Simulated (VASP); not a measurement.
Here is a VASP 6.6.1 calculation.

File INCAR:

```
PREC = Accurate ; ENCUT = 600
EDIFF = 1E-7 ; ISMEAR = 0
SIGMA = 0.15 ; LREAL = False
LASPH = True ; NELM = 120
ALGO = Normal ; ISIF = 3
LWAVE = False ; LCHARG = False
GGA = PE ; IBRION = 2
NSW = 36 ; EDIFFG = -0.08
GGA_COMPAT = False ; NELMIN = 4
```

The input KPOINTS:

```
Automatic mesh
0
Gamma
  3 3 2
```

Contents of POSCAR:

```
SrZr2O3
1.0
    4.4432922600      0.0000000000      0.0000000000
   -2.2216461300      3.8480039700      0.0000000000
    0.0000000000      0.0000000000      5.4890229300
Sr Zr O
1 2 3
Direct
    0.0000000000      0.0000000000      0.5000000000
    0.3333333300      0.6666666700      0.0000000000
    0.6666666700      0.3333333300      0.0000000000
    0.5000000000      0.0000000000      0.5000000000
    0.0000000000      0.5000000000      0.5000000000
    0.5000000000      0.5000000000      0.5000000000
```

Potentials or basis: VASP PAW PBE potentials, release 64 (Sr_sv, Zr_sv, O).

Command:

```bash
$ cat potpaw_PBE.64/Sr_sv/POTCAR potpaw_PBE.64/Zr_sv/POTCAR potpaw_PBE.64/O/POTCAR > POTCAR
$ mpirun -np 1 vasp_std > vasp.out
```

(1) Estimate the relaxed volume.

(2) What does it give for the band gap on the k mesh?

(3) What does it give for the space group after relaxing (to 0.1 Å)?

(4) Estimate the relaxed cell.

## Answers

(1) 13.91 Å³/atom.

(2) zero (bands 26 and 27 overlap by 0.78 eV).

(3) P6/mmm (No. 191).

(4) a = 5.544 Å, b = 5.544 Å, c = 3.137 Å, α = 90.00°, β = 90.00°, γ = 120.00°.

Caveat: the k points lie up to 1.00 Å⁻¹ apart in the final cell, too coarse for converged energies and pressures of a metal; a cell axis changed by over 15 % at a fixed basis, so the end point is rough.

Time and hardware: the PBE cell relaxation behind this (6 atoms in its input) took 4.9 min on one MPI rank of Intel Xeon 8481C. The host was shared with other jobs, which can slow a run.
